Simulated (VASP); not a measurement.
# ScTa3F (Pm-3m) in VASP: a series of runs

The runs below take ScTa3F through single point, with PBE.

All numbers are computed with VASP 6.6.1; they aren't measurements. Logs are shortened: lines on timing, memory, paths and dates and some standing lists are left out, and cuts for length are marked.

**1. The cell of the first run**

The structure is cubic, space group Pm-3m (No. 221). Conventional cell: a = 4.370 Å, b = 4.370 Å, c = 4.370 Å, α = 90.00°, β = 90.00°, γ = 90.00°. Sc (site symmetry m-3m) has 12 Ta at 3.09 Å and 8 F at 3.78 Å within 4.1 Å. Ta (site symmetry 4/mmm) has 2 F at 2.19 Å within 2.9 Å. F (site symmetry m-3m) has 6 Ta at 2.19 Å within 2.9 Å.

The cell was generated, and may not be a known phase.

**2. Single point, PBE, collinear spin**

File INCAR:

```
PREC = Accurate ; ENCUT = 600
EDIFF = 1E-6 ; ISMEAR = 0
SIGMA = 0.1 ; LREAL = F
LASPH = T ; NELM = 200
ALGO = Normal ; ISIF = 2
LWAVE = F ; LCHARG = F
ISPIN = 2 ; MAGMOM = 0 1 1 1 0
LORBIT = 11 ; LMAXMIX = 4
GGA = PE ; NBANDS = 38
GGA_COMPAT = F
```

File KPOINTS:

```
regular mesh
0
Gamma
  4 4 4
```

File POSCAR:

```
ScTa3F
1.0
    4.3703732100      0.0000000000      0.0000000000
    0.0000000000      4.3703732100      0.0000000000
    0.0000000000      0.0000000000      4.3703732100
Sc Ta F
1 3 1
Direct
    0.0000000000      0.0000000000      0.0000000000
    0.5000000000      0.5000000000      0.0000000000
    0.5000000000      0.0000000000      0.5000000000
    0.0000000000      0.5000000000      0.5000000000
    0.5000000000      0.5000000000      0.5000000000
```

Potentials or basis: VASP PAW PBE potentials, release 64 (Sc_sv, Ta_pv, F).

Run with:

```
$ cat potpaw_PBE.64/Sc_sv/POTCAR potpaw_PBE.64/Ta_pv/POTCAR potpaw_PBE.64/F/POTCAR > POTCAR
$ mpirun -np 1 vasp_std > vasp.out
```

OUTCAR:

```text
PREC = Accurate
   ENCUT = 600
   EDIFF = 1E-6
   ISMEAR = 0
   LREAL = F
   LASPH = T
   NELM = 200
   ISIF = 2
   ISPIN = 2
   LORBIT = 11
   GGA = PE

 ion  position               nearest neighbor table
   1  0.000  0.000  0.000-   2 3.09   3 3.09   4 3.09   3 3.09   4 3.09   2 3.09   4 3.09   4 3.09
                             2 3.09   3 3.09   3 3.09   2 3.09
   2  0.500  0.500  0.000-   5 2.19   5 2.19   4 3.09   1 3.09   3 3.09   4 3.09   3 3.09   1 3.09
                             3 3.09   3 3.09   1 3.09   4 3.09   4 3.09   1 3.09
   3  0.500  0.000  0.500-   5 2.19   5 2.19   4 3.09   1 3.09   1 3.09   2 3.09   2 3.09   4 3.09
                             2 3.09   2 3.09   1 3.09   4 3.09   1 3.09   4 3.09
   4  0.000  0.500  0.500-   5 2.19   5 2.19   3 3.09   1 3.09   1 3.09   2 3.09   1 3.09   3 3.09
                             1 3.09   2 3.09   3 3.09   2 3.09   2 3.09   3 3.09
   5  0.500  0.500  0.500-   2 2.19   3 2.19   4 2.19   2 2.19   3 2.19   4 2.19

  LATTYP: Found a simple cubic cell.
 ALAT       =     4.3703732100

  Lattice vectors:

 A1 = (   4.3703732100,   0.0000000000,   0.0000000000)
 A2 = (   0.0000000000,   4.3703732100,   0.0000000000)
 A3 = (   0.0000000000,   0.0000000000,   4.3703732100)

Analysis of symmetry for initial positions (statically):
=====================================================================
 Subroutine PRICEL returns:
 Original cell was already a primitive cell.

 Routine SETGRP: Setting up the symmetry group for a
 simple cubic supercell.

 Subroutine GETGRP returns: Found 48 space group operations
 (whereof 48 operations were pure point group operations)
 out of a pool of 48 trial point group operations.

The static configuration has the point symmetry O_h .

Analysis of symmetry for dynamics (positions and initial velocities):
=====================================================================
 Subroutine PRICEL returns:
 Original cell was already a primitive cell.

 Routine SETGRP: Setting up the symmetry group for a
 simple cubic supercell.

 Subroutine GETGRP returns: Found 48 space group operations
 (whereof 48 operations were pure point group operations)
 out of a pool of 48 trial point group operations.

The dynamic configuration has the point symmetry O_h .

Analysis of structural, dynamic, and magnetic symmetry:
=====================================================================
 Subroutine PRICEL returns:
 Original cell was already a primitive cell.

 Routine SETGRP: Setting up the symmetry group for a
 simple cubic supercell.

 Subroutine GETGRP returns: Found 48 space group operations
 (whereof 48 operations were pure point group operations)
 out of a pool of 48 trial point group operations.

The overall configuration has the point symmetry O_h .

 Subroutine INISYM returns: Found 48 space group operations
 (whereof 48 operations are pure point group operations),
 and found     1 'primitive' translations

----------------------------------------------------------------------------------------

                                     Primitive cell

  volume of cell :      83.4748

  direct lattice vectors                    reciprocal lattice vectors
     4.370373210  0.000000000  0.000000000     0.228813411  0.000000000  0.000000000
     0.000000000  4.370373210  0.000000000     0.000000000  0.228813411  0.000000000
     0.000000000  0.000000000  4.370373210     0.000000000  0.000000000  0.228813411

  length of vectors
     4.370373210  4.370373210  4.370373210     0.228813411  0.228813411  0.228813411

  position of ions in fractional coordinates (direct lattice)
     0.000000000  0.000000000  0.000000000
     0.500000000  0.500000000  0.000000000
     0.500000000  0.000000000  0.500000000
     0.000000000  0.500000000  0.500000000
     0.500000000  0.500000000  0.500000000

  ion indices of the primitive-cell ions
   primitive index   ion index
                 1           1
                 2           2
                 3           3
                 4           4
                 5           5

----------------------------------------------------------------------------------------

 KPOINTS: regular mesh

Automatic generation of k-mesh.
 Grid dimensions read from file:
 generate k-points for:    4    4    4

 Generating k-lattice:

  Cartesian coordinates                     Fractional coordinates (reciprocal lattice)
     0.057203353  0.000000000  0.000000000     0.250000000  0.000000000  0.000000000
     0.000000000  0.057203353  0.000000000     0.000000000  0.250000000  0.000000000
     0.000000000  0.000000000  0.057203353     0.000000000  0.000000000  0.250000000

  Length of vectors
     0.057203353  0.057203353  0.057203353

  Shift w.r.t. Gamma in fractional coordinates (k-lattice)
     0.000000000  0.000000000  0.000000000

 Subroutine IBZKPT returns following result:
 ===========================================

 Found     10 irreducible k-points:

 Following reciprocal coordinates:
            Coordinates               Weight
  0.000000  0.000000  0.000000      1.000000
  0.250000  0.000000  0.000000      6.000000
  0.500000  0.000000  0.000000      3.000000
  0.250000  0.250000  0.000000     12.000000
  0.500000  0.250000  0.000000     12.000000
  0.500000  0.500000  0.000000      3.000000
  0.250000  0.250000  0.250000      8.000000
  0.500000  0.250000  0.250000     12.000000
  0.500000  0.500000  0.250000      6.000000
  0.500000  0.500000  0.500000      1.000000
   k-points           NKPTS =     10   k-points in BZ     NKDIM =     10   number of bands    NBANDS=     38
   number of dos      NEDOS =    301   number of ions     NIONS =      5
   total plane-waves  NPLWV =  46656
   dimension x,y,z NGX =    36 NGY =   36 NGZ =   36
   dimension x,y,z NGXF=    72 NGYF=   72 NGZF=   72
   ions per type =               1   3   1
   NGX,Y,Z   is equivalent  to a cutoff of  13.69, 13.69, 13.69 a.u.
   NGXF,Y,Z  is equivalent  to a cutoff of  27.39, 27.39, 27.39 a.u.
 SYSTEM =  unknown system
   PREC   = accura    normal or accurate (medium, high low for compatibility)
   ISTART =      0    job   : 0-new  1-cont  2-samecut
   ICHARG =      2    charge: 1-file 2-atom 10-const
   ISPIN  =      2    spin polarized calculation?
   LNONCOLLINEAR =      F non collinear calculations
   LSORBIT =      F    spin-orbit coupling
   LASPH  =      T    aspherical Exc in radial PAW
   ENCUT  =  600.0 eV  44.10 Ry    6.64 a.u.   8.73  8.73  8.73*2*pi/ulx,y,z
   NELM   =    200;   NELMIN=  2; NELMDL= -5     # of ELM steps
   EDIFF  = 0.1E-05   stopping-criterion for ELM
   LREAL  =      F    real-space projection
   EDIFFG = 0.1E-04   stopping-criterion for IOM
   NSW    =      0    number of steps for IOM
   IBRION =     -1    ionic relax: 0-MD 1-quasi-New 2-CG
   NFREE  =      0    steps in history (QN), initial steepest desc. (CG)
   ISIF   =      2    stress and relaxation
   ISYM   =      2    0-nonsym 1-usesym 2-fastsym
   POTIM  = 0.5000    time-step for ionic-motion
   TEBEG  =    0.0;   TEEND  =   0.0 temperature during run
   PSTRESS=    0.0 pullay stress
   NELECT =      51.0000    total number of electrons
   NUPDOWN=      -1.0000    fix difference up-down
   EMIN   =  10.00;   EMAX   =-10.00  energy-range for DOS
   EFERMI =   0.00;   METHOD = LEGACY
   ISMEAR =     0;   SIGMA  =   0.10  broadening in eV -4-tet -1-fermi 0-gaus
   EFERMI_NEDOS =   21; number of points for ismear=-14 and -15
   IALGO  =     38    algorithm
   IMIX   =      4    mixing-type and parameters
     AMIX     =   0.40;   BMIX     =  1.00
     AMIX_MAG =   1.60;   BMIX_MAG =  1.00
  volume/ion in A,a.u.               =      16.69       112.66
  Fermi-wavevector in a.u.,A,eV,Ry     =   1.389141  2.625096 26.255340  1.929713
  Thomas-Fermi vector in A             =   2.513200
   LORBIT       =     11    0 simple, 1 ext, 2 COOP (PROOUT), +10 PAW based schemes
   GGA     = PE    functional components
   LHFCALC =     F    Hartree Fock is set to
   AEXX    =    0.0000 exact exchange contribution
   IVDW    =     0    specifies the selected vdW correction
   LEPSILON=     F    determine dielectric tensor
   LRPA    =     F    only Hartree local field effects (RPA)
 spin polarized calculation
 Gauss-broadening in eV      SIGMA  =   0.10
  energy-cutoff  :      600.00
  volume of cell :       83.47
 maximum number of plane-waves:      2809
 NGX is ok and might be reduce to    36

 number of electron      50.9999991 magnetization       0.0012707

 number of electron      50.9999991 magnetization      -0.0000695

 Free energy of the ion-electron system (eV)
  ---------------------------------------------------
  ext. energy  EPLUGINS =         0.00000000
  ---------------------------------------------------
  free energy    TOTEN  =       -43.04570031 eV

  energy without entropy =      -43.02130957  energy(sigma->0) =      -43.03350494

 E-fermi :   5.7765     XC(G=0): -11.9709

 val. band max:        5.7016784119   @ k =   0.5000   0.2500   0.0000
 cond. band min:       5.7783645319   @ k =   0.2500   0.0000   0.0000
 fundamental gap:      0.0766861201
 Fermi energy:         5.7765171117

 spin component 1

 k-point     1 :       0.0000    0.0000    0.0000
  band No.  band energies     occupation
      1     -43.0027      1.00000
      2     -29.4059      1.00000
      3     -29.4059      1.00000
      4     -29.4059      1.00000
      5     -28.6143      1.00000
      6     -28.6143      1.00000
[... 29 lines left out ...]
     36      10.7931      0.00000
     37      10.7939      0.00000

 k-point     2 :       0.2500    0.0000    0.0000
  band No.  band energies     occupation
      1     -43.0028      1.00000
      2     -29.4568      1.00000
      3     -29.3839      1.00000
      4     -29.3839      1.00000
      5     -28.6626      1.00000
      6     -28.6347      1.00000
[... 29 lines left out ...]
     36       9.9918      0.00000
     37      10.1100      0.00000
[... 278 lines left out ...]
     36      10.0809      0.00000
     37      10.0809      0.00000

 k-point    10 :       0.5000    0.5000    0.5000
  band No.  band energies     occupation
      1     -43.0017      1.00000
      2     -30.2677      1.00000
      3     -29.0420      1.00000
      4     -29.0420      1.00000
      5     -28.8794      1.00000
      6     -28.8794      1.00000
[... 29 lines left out ...]
     36      10.4041      0.00000
     37      10.6722      0.00000
 Fermi energy:         5.7765171117

 spin component 2

 k-point     1 :       0.0000    0.0000    0.0000
  band No.  band energies     occupation
      1     -43.0028      1.00000
      2     -29.4059      1.00000
      3     -29.4059      1.00000
      4     -29.4059      1.00000
      5     -28.6143      1.00000
      6     -28.6143      1.00000
[... 29 lines left out ...]
     36      10.7932      0.00000
     37      10.7985      0.00000

 k-point     2 :       0.2500    0.0000    0.0000
  band No.  band energies     occupation
      1     -43.0028      1.00000
      2     -29.4569      1.00000
      3     -29.3840      1.00000
      4     -29.3840      1.00000
      5     -28.6627      1.00000
      6     -28.6348      1.00000
[... 29 lines left out ...]
     36       9.9918      0.00000
     37      10.1100      0.00000
[... 278 lines left out ...]
     36      10.0808      0.00000
     37      10.0808      0.00000

 k-point    10 :       0.5000    0.5000    0.5000
  band No.  band energies     occupation
      1     -43.0018      1.00000
      2     -30.2677      1.00000
      3     -29.0421      1.00000
      4     -29.0421      1.00000
      5     -28.8795      1.00000
      6     -28.8795      1.00000
[... 29 lines left out ...]
     36      10.4042      0.00000
     37      10.6719      0.00000
 [bands above 37 left out]

------------------------ aborting loop because EDIFF is reached ----------------------------------------

  FORCE on cell =-STRESS in cart. coord.  units (eV):
  Direction    XX          YY          ZZ          XY          YZ          ZX
  --------------------------------------------------------------------------------------
  -------------------------------------------------------------------------------------
  Total        2.3769574      2.3769574      2.3769574      0.0000000      0.0000000      0.0000000
  in kB       45.6222188     45.6222188     45.6222188      0.0000000      0.0000000      0.0000000
  external PRESSURE =      45.6222188 kB  Pullay stress =       0.0000000 kB

 VOLUME and BASIS-vectors are now :
 -----------------------------------------------------------------------------
  energy-cutoff  :      600.00
  volume of cell :       83.47
      direct lattice vectors                 reciprocal lattice vectors
     4.370373210  0.000000000  0.000000000     0.228813411  0.000000000  0.000000000
     0.000000000  4.370373210  0.000000000     0.000000000  0.228813411  0.000000000
     0.000000000  0.000000000  4.370373210     0.000000000  0.000000000  0.228813411

 POSITION                                       TOTAL-FORCE (eV/Angst)
 -----------------------------------------------------------------------------------
      0.00000      0.00000      0.00000         0.000000      0.000000      0.000000
      2.18519      2.18519      0.00000         0.000000      0.000000      0.000000
      2.18519      0.00000      2.18519         0.000000      0.000000      0.000000
      0.00000      2.18519      2.18519         0.000000      0.000000      0.000000
      2.18519      2.18519      2.18519         0.000000      0.000000      0.000000
 -----------------------------------------------------------------------------------
    total drift:                                0.000000      0.000000      0.000000

  FREE ENERGIE OF THE ION-ELECTRON SYSTEM (eV)
  ---------------------------------------------------
  free  energy   TOTEN  =       -43.0457003106 eV

  energy  without entropy=      -43.0213095665  energy(sigma->0) =      -43.03350494

 total charge

# of ion       s       p       d       tot
------------------------------------------
    1        2.241   6.190   1.058   9.490
    2        0.341   6.119   2.350   8.810
    3        0.341   6.119   2.350   8.810
    4        0.341   6.119   2.350   8.810
    5        1.737   4.422   0.000   6.159
--------------------------------------------------
tot          5.003  28.968   8.109  42.080

 magnetization (x)

# of ion       s       p       d       tot
------------------------------------------
    1       -0.000   0.000  -0.000  -0.000
    2       -0.000  -0.000  -0.000  -0.000
    3       -0.000  -0.000  -0.000  -0.000
    4       -0.000  -0.000  -0.000  -0.000
    5        0.000  -0.000   0.000   0.000
--------------------------------------------------
tot          0.000  -0.000  -0.000  -0.000
```

It took 70 s on 1 thread of Intel Xeon (Emerald Rapids), shared host; peak memory 0.27 GiB.

What came out:

```yaml
Free_energy: -43.0457 eV
Pressure: 4.6 GPa
Net_moment: 0.00 μB per cell
Valence_electrons_inside_the_program's_atomic_spheres: Sc 9.49; Ta 8.81; F 6.16
```

Levels at points of the mesh, in eV from the Fermi level:
Spin up:
```
           k point  band 23  band 24  band 25  band 26  band 27  band 28  band 29  band 30
(0.00, 0.00, 0.00)    -3.17     0.34     0.59     0.59     0.59     2.30     2.30     3.01
(0.50, 0.00, 0.00)    -1.57    -0.68    -0.09    -0.09     0.00     1.24     1.66     1.79
(0.50, 0.50, 0.00)    -1.09    -1.09    -0.51    -0.51    -0.24     0.35     1.47     1.71
(0.50, 0.50, 0.50)    -0.12    -0.12     0.38     0.38     0.38     1.19     1.19     2.47
```
Spin down:
| k point | band 23 | band 24 | band 25 | band 26 | band 27 | band 28 | band 29 | band 30 |
| --- | --- | --- | --- | --- | --- | --- | --- | --- |
| (0.00, 0.00, 0.00) | -3.17 | 0.34 | 0.59 | 0.59 | 0.59 | 2.30 | 2.30 | 3.01 |
| (0.50, 0.00, 0.00) | -1.57 | -0.68 | -0.09 | -0.09 | 0.00 | 1.24 | 1.66 | 1.79 |
| (0.50, 0.50, 0.00) | -1.09 | -1.09 | -0.51 | -0.51 | -0.24 | 0.35 | 1.47 | 1.71 |
| (0.50, 0.50, 0.50) | -0.12 | -0.12 | 0.38 | 0.38 | 0.38 | 1.19 | 1.19 | 2.47 |

Caveat: the cell stands under pressure; spin-orbit coupling is left out, which moves the levels of the heavy elements.

(Continued in part 2 of 2.)
